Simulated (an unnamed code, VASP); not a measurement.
Two plane-wave programs on KI2

```xyz
3
Lattice="4.9594 0.0000 0.0000 -2.4797 4.2950 0.0000 0.0000 0.0000 5.3549" Properties=species:S:1:pos:R:3 pbc="T T T"
K     0.0000    0.0000    0.0000
I     0.0000    2.8633    2.6774
I     2.4797    1.4317    2.6774
```

Alike in both runs: task relaxation of cell and atoms; functional PBE; k mesh 6 × 6 × 4; occupations gaussian, width 0.1 eV; no spin polarisation.

|  | VASP | unnamed code |
| --- | --- | --- |
| version | VASP 6.6.1 | unnamed code |
| potentials or method | VASP PAW PBE potentials, release 64 (K_sv, I) | scalar-relativistic, plane waves, PAW |
| plane-wave cutoff (eV) | 600 | 420 |
| valence electrons in the cell | 23 | 43 |

|  | VASP | unnamed code | unnamed code less VASP |
| --- | --- | --- | --- |
| gap on the k mesh at the Fermi level, each at its own relaxed structure (eV) | none | none | - |
| relaxed volume (Å³/atom) | 45.79 | 46.35 | +0.558 |
| relaxed length of the cell vector where the two differ most in proportion (Å) | 4.554 | 4.593 | +0.0388 |

A gap of «none» marks a metal or a gap that the smearing closes. VASP's potentials hold 23 valence electrons a cell and the unnamed code's 43, so a difference there can come from the potentials and not from the codes.

Neither program's run includes spin-orbit coupling. Noted on VASP's run: the volume moved by over 15 %.

Cost of the runs:

|  | VASP | unnamed code |
| --- | --- | --- |
| wall time | not given | 33 s |
| run on | 1 core | 1 thread |
| processor | virtual AMD Turin | Arm Neoverse V2 |
| launch command | `mpirun -np 1 vasp_std > vasp.out` | `dft run input.yaml --threads 1 --pin off --max-ram 2560MiB --backend cpu --events-out ev --progress --plain --runs-dir out` |

Each time is that of a single run on a shared host, so it is rough. The unnamed code's time covers its whole relaxation, of 9 steps. The unnamed code was a development build. These times show the scale of the cost.
